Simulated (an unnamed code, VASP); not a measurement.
One calculation of Cs3HfSc2, two programs

```
Cs Hf Sc
1.0
     6.81190    0.00000    0.00000
    -3.40595    5.89928    0.00000
     0.00000    0.00000    5.82327
Cs Hf Sc
3 1 2
Cartesian
  3.4059 0.0000 0.0000
  -1.7030 2.9496 0.0000
  1.7030 2.9496 0.0000
  0.0000 0.0000 2.9116
  0.0000 3.9329 2.0572
  3.4059 1.9664 3.7661
```

Alike in both runs: task single point; functional PBE; k mesh 3 × 3 × 4; occupations gaussian, width 0.1 eV; no spin polarisation.

|  | VASP | unnamed code |
| --- | --- | --- |
| version | VASP 6.6.1 | unnamed code |
| potentials or method | VASP PAW PBE potentials, release 64 (Cs_sv, Hf_pv, Sc_sv) | scalar-relativistic, plane waves, PAW |
| plane-wave cutoff (eV) | 520 | 420 |
| valence electrons in the cell | 59 | 75 |

|  | VASP | unnamed code | unnamed code less VASP |
| --- | --- | --- | --- |
| gap on the k mesh at the Fermi level (eV) | none | none | - |
| pressure (GPa) | 1.8 | 1.5 | -0.28 |
| traceless stress, the component that is largest in VASP (GPa) | 2.54 | 2.57 | +0.035 |
| rms of the force components (eV/Å) | 0.974 | 0.944 | -0.0292 |

Atom by atom the forces differ by 0.029 eV/Å (rms over components). A gap of «none» marks a metal or a gap that the smearing closes. The functional is the same, so the differences come from potentials, cutoffs and numerics. VASP's potentials hold 59 valence electrons a cell and the unnamed code's 75, so a difference there can come from the potentials and not from the codes.

Spin-orbit coupling is off throughout.

How long it took:

|  | VASP | unnamed code |
| --- | --- | --- |
| wall time | not given | 6.8 s |
| run on | 1 core | 1 thread |
| processor | virtual AMD Turin | Arm Neoverse V2 |
| launch command | `mpirun -np 1 vasp_std > vasp.out` | `dft run input.yaml --threads 1 --pin off --max-ram 2560MiB --backend cpu --events-out ev --progress --plain --runs-dir out` |

Each time is that of a single run on a shared host, so it is rough. A time includes anything else that the run computed. The unnamed code was a development build. These times show the scale of the cost.
